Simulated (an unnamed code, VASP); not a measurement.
# LiNbO3: VASP beside the unnamed code

```
CELL_PARAMETERS angstrom
2.55166 1.47320 4.46937
-2.55166 1.47320 4.46937
0.00000 -2.94640 4.46937
ATOMIC_POSITIONS crystal
Li 0.75000 0.75000 0.75000
Li 0.25000 0.25000 0.25000
Nb 0.50000 0.50000 0.50000
Nb 0.00000 0.00000 0.00000
O 0.61851 0.88149 0.25000
O 0.25000 0.61851 0.88149
O 0.88149 0.25000 0.61851
O 0.75000 0.38149 0.11851
O 0.38149 0.11851 0.75000
O 0.11851 0.75000 0.38149
```

Change from the starting cell: volume scaled by 0.98, ions relaxed.

Alike in both runs: functional PBE; k mesh 7 × 7 × 7; occupations fermi-dirac, width 0.02 eV; no spin polarisation.

The unnamed code relaxed the structure, and its values are those at the end. VASP's run is a single point on that final structure, the one shown.

|  | VASP | unnamed code |
| --- | --- | --- |
| version | VASP 6.6.1 | unnamed code |
| potentials or method | VASP PAW PBE potentials, release 64 (Li_sv, Nb_sv, O) | plane-wave PAW, scalar-relativistic |
| plane-wave cutoff (eV) | 520 | 420 |
| valence electrons in the cell | 68 | 68 |

|  | VASP | unnamed code | unnamed code less VASP |
| --- | --- | --- | --- |
| gap on the k mesh at the Fermi level (eV) | 2.68 | 2.70 | +0.013 |
| rms of the force components (eV/Å) | 0.016 | 0.001 | -0.0151 |

The functional is the same, so the differences come from potentials, cutoffs and numerics. The unnamed code's warnings: stress scf threshold loose.

Noted on VASP's run: the cutoff is under 1.25 times that of the potentials, so the pressure is a little rough.

Time and hardware:

|  | VASP | unnamed code |
| --- | --- | --- |
| wall time | not given | 10 s |
| run on | 1 core | 4 threads |
| processor | Intel Xeon Platinum 8488C (Sapphire Rapids) | Arm Neoverse V1 |
| launch command | `mpirun -np 1 vasp_std > vasp.out` | `dft run input.yaml --threads 4 --pin off --max-ram 8192MiB --backend cpu --events-out ev --progress --plain --runs-dir out` |

Each time is that of a single run on a shared host, so it is rough. The unnamed code's time covers its whole relaxation, of 4 steps. The unnamed code was a development build.
